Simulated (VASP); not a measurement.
Wanted: the native input for a VASP 6.6.1 run.

```yaml
Task: single point
Functional: LDA
Potentials_or_basis: VASP PAW LDA potentials, release 64 (Y_sv, N)
Cutoff: 600 eV
k_mesh: 9 × 9 × 9
Occupations: gaussian, width 0.02 eV
Spin: no spin polarisation
Dipole_correction: no
Further_INCAR_settings: ALGO = Normal; EDIFF = 1e-06; NBANDS = 15
```

The structure of YN lies in POSCAR:

```
YN
1.0
    0.0000000000      2.4385000000      2.4385000000
    2.4385000000      0.0000000000      2.4385000000
    2.4385000000      2.4385000000      0.0000000000
Y N
1 1
Direct
    0.0000000000      0.0000000000      0.0000000000
    0.5000000000      0.5000000000      0.5000000000
```

The input as run:

INCAR

```
  ALGO = Normal
  EDIFF = 1E-6
  ENCUT = 600
  GGA_COMPAT = F
  ISIF = 2
  ISMEAR = 0
  LASPH = T
  LCHARG = T
  LELF = T
  LREAL = F
  LVHAR = T
  LWAVE = F
  NBANDS = 15
  NELM = 120
  PREC = Accurate
  SIGMA = 0.02
```

KPOINTS

```
k-points
0
Gamma
  9 9 9
```

Potentials or basis: VASP PAW LDA potentials, release 64 (Y_sv, N).

Run with:

```console
$ cat potpaw_LDA.64/Y_sv/POTCAR potpaw_LDA.64/N/POTCAR > POTCAR
$ mpirun -np 1 vasp_std > vasp.out
```

It gave:

* Pressure: -5.8 GPa
* Band gap on the k mesh: 0.13 eV (least direct gap 0.53 eV)

Caveat: the cell stands under tension; an odd mesh through Γ misses points on the zone boundary, where band edges can lie.

It took 11 s on 1 thread of AMD EPYC 9R45 96-Core Processor (Zen 5), on a shared host, peak memory 0.14 GiB.
